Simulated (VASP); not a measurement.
Write the native input for VASP 6.6.1 that does the following.

* Task: single point
* Functional: PBE
* Potentials or basis: VASP PAW PBE potentials, release 64 (Mn_pv)
* Cutoff: 520 eV
* k mesh: 8 × 8 × 8
* Occupations: gaussian, width 0.1 eV
* Spin: no spin polarisation
* Dipole correction: no
* Further INCAR settings: ALGO = Normal; EDIFF = 1e-06; NBANDS = 20

The structure of Mn lies in POSCAR:

```
Mn
1.0
    0.0000000000      3.4430467377      1.8896405588
    1.8902424323      0.0000000000      1.8896405588
    1.8902424323      3.4430467377      0.0000000000
Mn
2
Direct
    0.1549506814      0.8450493186      0.1549506814
    0.8450493186      0.1549506814      0.8450493186
```

One way to write it, as run:

INCAR

```
SYSTEM = Mn
ALGO = Normal
EDIFF = 1E-6
ENCUT = 520
GGA = PE
ISIF = 2
ISMEAR = 0
LASPH = .True.
LCHARG = .True.
LELF = .True.
LREAL = .False.
LVHAR = .True.
LWAVE = .False.
NBANDS = 20
NELM = 80
PREC = Accurate
SIGMA = 0.1
```

KPOINTS

```
k-points
0
Gamma
  8 8 8
  0 0 0
```

Potentials or basis: VASP PAW PBE potentials, release 64 (Mn_pv).

The run is started by

```console
$ cat potpaw_PBE.64/Mn_pv/POTCAR > POTCAR
$ mpirun -np 1 vasp_std > vasp.out
```

It gave:

| Property | Result |
| --- | --- |
| Pressure | 0.2 GPa |
| Largest force | 0.039 eV/Å |
| Band gap on the k mesh | zero (bands 13 and 14 overlap by 1.73 eV) |

Caveat: the run has no spin polarisation.

Wall time 79 s on 1 thread of Intel Xeon 8259CL, on a shared host, peak memory 0.17 GiB.
